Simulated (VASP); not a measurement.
# Hg2SbI (I-4m2) in VASP: single point with PBE

Aim: the single point of Hg2SbI with PBE.

Everything below comes from runs of VASP 6.6.1. Logs are shortened: lines on timing, memory, paths and dates and some standing lists are left out, and cuts for length are marked.

## (1) The cell of the first run

It takes space group I-4m2 (No. 119, tetragonal). Conventional cell: a = 5.373 Å, b = 5.373 Å, c = 10.298 Å, α = 90.00°, β = 90.00°, γ = 90.00°. Hg (site symmetry 2mm) has 2 Sb at 2.86 Å and 1 Hg at 3.19 Å and 1 I at 3.55 Å within 3.8 Å. Within 3.8 Å of Sb (site symmetry -4m2) lie 4 Hg at 2.86 Å and 4 I at 3.72 Å. Within 4.7 Å of I (site symmetry -4m2) lie 10 Hg at 3.55 to 4.12 Å and 4 Sb at 3.72 Å.

The cell was generated, and may not be a known phase.

## (2) Single point, PBE

The input, INCAR:

```
PREC = Accurate
ENCUT = 500
EDIFF = 1E-6
ISMEAR = 0
SIGMA = 0.15
LREAL = F
LASPH = T
NELM = 120
ALGO = Normal
ISIF = 2
LWAVE = F
LCHARG = T
GGA = PE
LELF = T
LVHAR = T
NBANDS = 26
GGA_COMPAT = F
```

The input, KPOINTS:

```
regular mesh
0
Gamma
  4 4 4
```

The input, POSCAR:

```
Hg2SbI
1.0
   -2.6862814538      2.6862814538      5.1490159991
    2.6862814538     -2.6862814538      5.1490159991
    2.6862814538      2.6862814538     -5.1490159991
Hg Sb I
2 1 1
Direct
    0.3449768283      0.3449768283      0.0000000000
    0.6550231717      0.6550231717      0.0000000000
    0.2500000000      0.7500000000      0.5000000000
    0.0000000000      0.0000000000      0.0000000000
```

Potentials or basis: VASP PAW PBE potentials, release 64 (Hg, Sb, I).

Launch:

```console
> cat potpaw_PBE.64/Hg/POTCAR potpaw_PBE.64/Sb/POTCAR potpaw_PBE.64/I/POTCAR > POTCAR
> mpirun -np 1 vasp_std > vasp.out
```

OUTCAR:

```text
PREC = Accurate
   ENCUT = 500
   EDIFF = 1E-6
   ISMEAR = 0
   LREAL = F
   LASPH = T
   NELM = 120
   ISIF = 2
   GGA = PE

 ion  position               nearest neighbor table
   1  0.345  0.345  0.000-   3 2.86   3 2.86   2 3.19   4 3.55
   2  0.655  0.655  0.000-   3 2.86   3 2.86   1 3.19   4 3.55
   3  0.250  0.750  0.500-   2 2.86   1 2.86   1 2.86   2 2.86
   4  0.000  0.000  0.000-   1 3.55   2 3.55

  LATTYP: Found a body centered tetragonal cell.
 ALAT       =     5.3725629076
 C/A-ratio  =     1.9167820229

  Lattice vectors:

 A1 = (  -2.6862814538,   2.6862814538,   5.1490159991)
 A2 = (   2.6862814538,  -2.6862814538,   5.1490159991)
 A3 = (   2.6862814538,   2.6862814538,  -5.1490159991)

Analysis of symmetry for initial positions (statically):
=====================================================================
 Subroutine PRICEL returns:
 Original cell was already a primitive cell.

 Routine SETGRP: Setting up the symmetry group for a
 body centered tetragonal supercell.

 Subroutine GETGRP returns: Found  8 space group operations
 (whereof  8 operations were pure point group operations)
 out of a pool of 16 trial point group operations.

The static configuration has the point symmetry D_2d.

Analysis of symmetry for dynamics (positions and initial velocities):
=====================================================================
 Subroutine PRICEL returns:
 Original cell was already a primitive cell.

 Routine SETGRP: Setting up the symmetry group for a
 body centered tetragonal supercell.

 Subroutine GETGRP returns: Found  8 space group operations
 (whereof  8 operations were pure point group operations)
 out of a pool of 16 trial point group operations.

The dynamic configuration has the point symmetry D_2d.

 Subroutine INISYM returns: Found  8 space group operations
 (whereof  8 operations are pure point group operations),
 and found     1 'primitive' translations

----------------------------------------------------------------------------------------

                                     Primitive cell

  volume of cell :     148.6234

  direct lattice vectors                    reciprocal lattice vectors
    -2.686281454  2.686281454  5.149015999     0.000000000  0.186130906  0.097105932
     2.686281454 -2.686281454  5.149015999     0.186130906  0.000000000  0.097105932
     2.686281454  2.686281454 -5.149015999     0.186130906  0.186130906  0.000000000

  length of vectors
     6.398795344  6.398795344  6.398795344     0.209938744  0.209938744  0.263228851

  position of ions in fractional coordinates (direct lattice)
     0.344976828  0.344976828  0.000000000
     0.655023172  0.655023172  0.000000000
     0.250000000  0.750000000  0.500000000
     0.000000000  0.000000000  0.000000000

  ion indices of the primitive-cell ions
   primitive index   ion index
                 1           1
                 2           2
                 3           3
                 4           4

----------------------------------------------------------------------------------------

 KPOINTS: regular mesh

Automatic generation of k-mesh.
 Grid dimensions read from file:
 generate k-points for:    4    4    4

 Generating k-lattice:

  Cartesian coordinates                     Fractional coordinates (reciprocal lattice)
     0.000000000  0.046532726  0.024276483     0.250000000  0.000000000 -0.000000000
     0.046532726  0.000000000  0.024276483     0.000000000  0.250000000 -0.000000000
     0.046532726  0.046532726  0.000000000     0.000000000  0.000000000  0.250000000

  Length of vectors
     0.052484686  0.052484686  0.065807213

  Shift w.r.t. Gamma in fractional coordinates (k-lattice)
     0.000000000  0.000000000  0.000000000

 Subroutine IBZKPT returns following result:
 ===========================================

 Found     13 irreducible k-points:

 Following reciprocal coordinates:
            Coordinates               Weight
  0.000000  0.000000  0.000000      1.000000
  0.250000  0.000000 -0.000000      8.000000
  0.500000  0.000000 -0.000000      4.000000
  0.250000  0.250000 -0.000000      8.000000
  0.500000  0.250000 -0.000000     16.000000
 -0.250000  0.250000  0.000000      4.000000
  0.500000  0.500000 -0.000000      2.000000
  0.250000  0.250000  0.250000      2.000000
 -0.250000  0.250000  0.250000      4.000000
  0.500000  0.500000  0.250000      4.000000
 -0.250000  0.500000  0.250000      8.000000
 -0.250000 -0.250000  0.250000      2.000000
  0.500000  0.500000  0.500000      1.000000
   k-points           NKPTS =     13   k-points in BZ     NKDIM =     13   number of bands    NBANDS=     26
   number of dos      NEDOS =    301   number of ions     NIONS =      4
   total plane-waves  NPLWV = 110592
   dimension x,y,z NGX =    48 NGY =   48 NGZ =   48
   dimension x,y,z NGXF=    96 NGYF=   96 NGZF=   96
   ions per type =               2   1   1
   NGX,Y,Z   is equivalent  to a cutoff of  12.47, 12.47, 12.47 a.u.
   NGXF,Y,Z  is equivalent  to a cutoff of  24.94, 24.94, 24.94 a.u.
 SYSTEM =  unknown system
   PREC   = accura    normal or accurate (medium, high low for compatibility)
   ISTART =      0    job   : 0-new  1-cont  2-samecut
   ICHARG =      2    charge: 1-file 2-atom 10-const
   ISPIN  =      1    spin polarized calculation?
   LNONCOLLINEAR =      F non collinear calculations
   LSORBIT =      F    spin-orbit coupling
   LASPH  =      T    aspherical Exc in radial PAW
   ENCUT  =  500.0 eV  36.75 Ry    6.06 a.u.  11.67 11.67 11.67*2*pi/ulx,y,z
   NELM   =    120;   NELMIN=  2; NELMDL= -5     # of ELM steps
   EDIFF  = 0.1E-05   stopping-criterion for ELM
   LREAL  =      F    real-space projection
   EDIFFG = 0.1E-04   stopping-criterion for IOM
   NSW    =      0    number of steps for IOM
   IBRION =     -1    ionic relax: 0-MD 1-quasi-New 2-CG
   NFREE  =      0    steps in history (QN), initial steepest desc. (CG)
   ISIF   =      2    stress and relaxation
   ISYM   =      2    0-nonsym 1-usesym 2-fastsym
   POTIM  = 0.5000    time-step for ionic-motion
   TEBEG  =    0.0;   TEEND  =   0.0 temperature during run
   PSTRESS=    0.0 pullay stress
   NELECT =      36.0000    total number of electrons
   NUPDOWN=      -1.0000    fix difference up-down
   EMIN   =  10.00;   EMAX   =-10.00  energy-range for DOS
   EFERMI =   0.00;   METHOD = LEGACY
   ISMEAR =     0;   SIGMA  =   0.15  broadening in eV -4-tet -1-fermi 0-gaus
   EFERMI_NEDOS =   21; number of points for ismear=-14 and -15
   IALGO  =     38    algorithm
   IMIX   =      4    mixing-type and parameters
     AMIX     =   0.40;   BMIX     =  1.00
     AMIX_MAG =   1.60;   BMIX_MAG =  1.00
  volume/ion in A,a.u.               =      37.16       250.74
  Fermi-wavevector in a.u.,A,eV,Ry     =   1.020501  1.928466 14.169398  1.041421
  Thomas-Fermi vector in A             =   2.154073
   LORBIT       =      0    0 simple, 1 ext, 2 COOP (PROOUT), +10 PAW based schemes
   GGA     = PE    functional components
   LHFCALC =     F    Hartree Fock is set to
   AEXX    =    0.0000 exact exchange contribution
   IVDW    =     0    specifies the selected vdW correction
   LEPSILON=     F    determine dielectric tensor
   LRPA    =     F    only Hartree local field effects (RPA)
 non-spin polarized calculation
 Gauss-broadening in eV      SIGMA  =   0.15
  energy-cutoff  :      500.00
  volume of cell :      148.62
 maximum number of plane-waves:      3790
 NGX is ok and might be reduce to    48

 number of electron      36.0000000 magnetization

 Free energy of the ion-electron system (eV)
  ---------------------------------------------------
  ext. energy  EPLUGINS =         0.00000000
  ---------------------------------------------------
  free energy    TOTEN  =        -5.86629438 eV

  energy without entropy =       -5.85254569  energy(sigma->0) =       -5.85942004

 E-fermi :   2.2768     XC(G=0):  -8.4221

 val. band max:        2.2477553237   @ k =  -0.2500   0.2500   0.0000
 cond. band min:       2.4068282953   @ k =   0.5000   0.5000  -0.0000
 fundamental gap:      0.1590729716
 Fermi energy:         2.2767886518

 k-point     1 :       0.0000    0.0000    0.0000
  band No.  band energies     occupation
      1      -9.8649      2.00000
      2      -7.5235      2.00000
      3      -4.6542      2.00000
      4      -4.5763      2.00000
      5      -4.5763      2.00000
      6      -4.5554      2.00000
[... 18 lines left out ...]
     25       8.9750      0.00000
     26       9.3366      0.00000

 k-point     2 :       0.2500    0.0000   -0.0000
  band No.  band energies     occupation
      1      -9.7889      2.00000
      2      -7.5070      2.00000
      3      -4.7425      2.00000
      4      -4.6280      2.00000
      5      -4.5961      2.00000
      6      -4.4593      2.00000
[... 18 lines left out ...]
     25       9.1186      0.00000
     26       9.3272      0.00000

 k-point     3 :       0.5000    0.0000   -0.0000
  band No.  band energies     occupation
      1      -9.7110      2.00000
      2      -7.4763      2.00000
      3      -4.7532      2.00000
      4      -4.6637      2.00000
      5      -4.6344      2.00000
      6      -4.4418      2.00000
[... 18 lines left out ...]
     25       8.2426      0.00000
     26       9.0550      0.00000

 k-point     4 :       0.2500    0.2500   -0.0000
  band No.  band energies     occupation
      1      -9.7185      2.00000
      2      -7.4617      2.00000
      3      -4.7962      2.00000
      4      -4.6659      2.00000
      5      -4.6232      2.00000
      6      -4.4331      2.00000
[... 18 lines left out ...]
     25       8.8353      0.00000
     26       9.7344      0.00000
[... 177 lines left out ...]
      1      -9.7087      2.00000
      2      -7.6501      2.00000
      3      -4.7782      2.00000
      4      -4.6421      2.00000
      5      -4.6067      2.00000
      6      -4.4221      2.00000
[... 18 lines left out ...]
     25       8.0792      0.00000
     26       8.9216      0.00000

 k-point    12 :      -0.2500   -0.2500    0.2500
  band No.  band energies     occupation
      1      -9.7870      2.00000
      2      -7.6724      2.00000
      3      -4.7595      2.00000
      4      -4.5996      2.00000
      5      -4.5996      2.00000
      6      -4.4706      2.00000
[... 18 lines left out ...]
     25       8.8739      0.00000
     26       8.8739      0.00000

 k-point    13 :       0.5000    0.5000    0.5000
  band No.  band energies     occupation
      1      -9.7018      2.00000
      2      -7.8216      2.00000
      3      -4.7359      2.00000
      4      -4.6221      2.00000
      5      -4.6221      2.00000
      6      -4.4043      2.00000
[... 18 lines left out ...]
     25       8.0002      0.00000
     26       8.0002      0.00000

------------------------ aborting loop because EDIFF is reached ----------------------------------------

  FORCE on cell =-STRESS in cart. coord.  units (eV):
  Direction    XX          YY          ZZ          XY          YZ          ZX
  --------------------------------------------------------------------------------------
  -------------------------------------------------------------------------------------
  Total        0.0231181      0.0231181     -0.1357614      0.0000000      0.0000000      0.0000000
  in kB        0.2492158      0.2492158     -1.4635235      0.0000000      0.0000000      0.0000000
  external PRESSURE =      -0.3216973 kB  Pullay stress =       0.0000000 kB

 VOLUME and BASIS-vectors are now :
 -----------------------------------------------------------------------------
  energy-cutoff  :      500.00
  volume of cell :      148.62
      direct lattice vectors                 reciprocal lattice vectors
    -2.686281454  2.686281454  5.149015999     0.000000000  0.186130906  0.097105932
     2.686281454 -2.686281454  5.149015999     0.186130906  0.000000000  0.097105932
     2.686281454  2.686281454 -5.149015999     0.186130906  0.186130906  0.000000000

 POSITION                                       TOTAL-FORCE (eV/Angst)
 -----------------------------------------------------------------------------------
      0.00000      0.00000      3.55258         0.000000     -0.000000     -0.052795
      0.00000      0.00000      6.74545         0.000000     -0.000000      0.052795
      2.68628     -0.00000      2.57451        -0.000000      0.000000      0.000000
      0.00000      0.00000      0.00000        -0.000000      0.000000      0.000000
 -----------------------------------------------------------------------------------
    total drift:                               -0.000000      0.000000      0.000000

  FREE ENERGIE OF THE ION-ELECTRON SYSTEM (eV)
  ---------------------------------------------------
  free  energy   TOTEN  =        -5.8662943805 eV

  energy  without entropy=       -5.8525456904  energy(sigma->0) =       -5.85942004
```

Run time: 64 s. Hardware: 1 thread of Intel Xeon 8481C, shared host; peak memory 0.34 GiB.

What came out:

```yaml
Free_energy: -5.8663 eV
Pressure: 0.0 GPa
Largest_force: 0.053 eV/Å
Band_gap_on_the_k_mesh: zero (bands 18 and 19 overlap by 1.57 eV)
```

Forces on the atoms (eV/Å):
```
Hg   0.000  0.000 -0.053
Hg   0.000  0.000  0.053
Sb   0.000  0.000  0.000
I    0.000  0.000  0.000
```

Caveat: spin-orbit coupling is left out, which moves the levels of the heavy elements.

The gap in the log of VASP goes by the Fermi energy; the results here count the filled bands.